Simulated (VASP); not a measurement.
Wanted: the native input for a VASP 6.6.1 run.

* Task: relaxation of cell and atoms
* Functional: LDA
* Potentials or basis: VASP PAW LDA potentials, release 64 (Na_pv)
* Cutoff: 500 eV
* k mesh: 22 × 22 × 22
* Occupations: gaussian, width 0.1 eV
* Spin: no spin polarisation
* Target pressure: 120 GPa
* Dipole correction: no
* Further INCAR settings: ALGO = Normal; EDIFF = 1e-07; IBRION = 2; EDIFFG = -0.004; NSW = 70; ISIF = 3

The structure of Na lies in POSCAR:

```
Na
1.0
    0.0000000000      1.5948401036      1.5948401036
    1.5948401036      0.0000000000      1.5948401036
    1.5948401036      1.5948401036      0.0000000000
Na
1
Direct
    0.0000000000      0.0000000000      0.0000000000
```

This isn't the form of Na at room conditions, which is bcc.

These files were run (other wordings do the same):

INCAR

```
SYSTEM = Na
PREC = Accurate
ENCUT = 500
EDIFF = 1E-7
ISMEAR = 0
SIGMA = 0.1
LREAL = .FALSE.
LASPH = .TRUE.
NELM = 120
ALGO = Normal
ISIF = 3
LWAVE = .FALSE.
LCHARG = .FALSE.
GGA = CA
IBRION = 2
NSW = 70
EDIFFG = -0.004
PSTRESS = 1200.0
GGA_COMPAT = .FALSE.
NELMIN = 4
```

KPOINTS

```
Automatic mesh
0
G
  22 22 22
  0 0 0
```

Potentials or basis: VASP PAW LDA potentials, release 64 (Na_pv).

Run with:

```bash
$ cat potpaw_LDA.64/Na_pv/POTCAR > POTCAR
$ mpirun -np 1 vasp_std > vasp.out
```

Results of the run:

```json
{"Relaxed volume": "9.76 Å³/atom", "Relaxed cell": "a = 2.399 Å, b = 2.399 Å, c = 2.399 Å, α = 60.00°, β = 60.00°, γ = 60.00°", "Space group after relaxing (to 0.1 Å)": "Fm-3m (No. 225)", "Energy change on relaxing (the run minimises the enthalpy)": "-1604.4 meV/atom", "Ionic steps": "18", "Pressure after relaxing": "120.0 GPa", "Band gap on the k mesh": "zero (an odd number of electrons rules out a gap without spin polarisation)"}
```

Caveat: the cell is relaxed towards a set pressure, so the run minimises the enthalpy, not the energy; the volume moved by over 15 % at a fixed basis, so the end points are rough.

Wall time 80 s on 1 thread of Intel Xeon 8481C, with other jobs on the host, peak memory 0.12 GiB.
